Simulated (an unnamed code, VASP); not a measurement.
# Yb: VASP beside the unnamed code

```xyz
1
Lattice="0.0000 2.6097 2.6097 2.6097 0.0000 2.6097 2.6097 2.6097 0.0000" Properties=species:S:1:pos:R:3 pbc="T T T"
Yb    0.0000    0.0000    0.0000
```

Alike in both runs: task single point; functional r2SCAN; k mesh 10 × 10 × 10; occupations methfessel-paxton of order 1, width 1 eV; no spin polarisation.

|  | VASP | unnamed code |
| --- | --- | --- |
| version | VASP 6.6.1 | unnamed code |
| potentials or method | VASP PAW PBE potentials, release 64 (Yb) | plane waves (500 eV) with PAW, scalar-relativistic |
| plane-wave cutoff (eV) | 520 | 500 |
| valence electrons in the cell | 24 | 24 |

The unnamed code gave:

| Quantity | Value |
| --- | --- |
| pressure (GPa) | -0.1 |

Q: Which values does VASP return?

A: Pressure (GPa): 0.8.

VASP's potentials were made for PBE, not for r2SCAN. With one functional, cell and mesh, what is left measures potentials, basis and numerics.

Spin-orbit coupling is off throughout.

Run times:

- unnamed code: 5.3 s of wall time on 2 threads of an Arm Neoverse V2, started by `dft run input.yaml --threads 2 --pin off --max-ram 5120MiB --backend cpu --events-out ev --progress --plain --runs-dir out`.

Each time is that of a single run on a shared host, so it is rough. A run may also have computed things that aren't shown. The unnamed code was a development build.
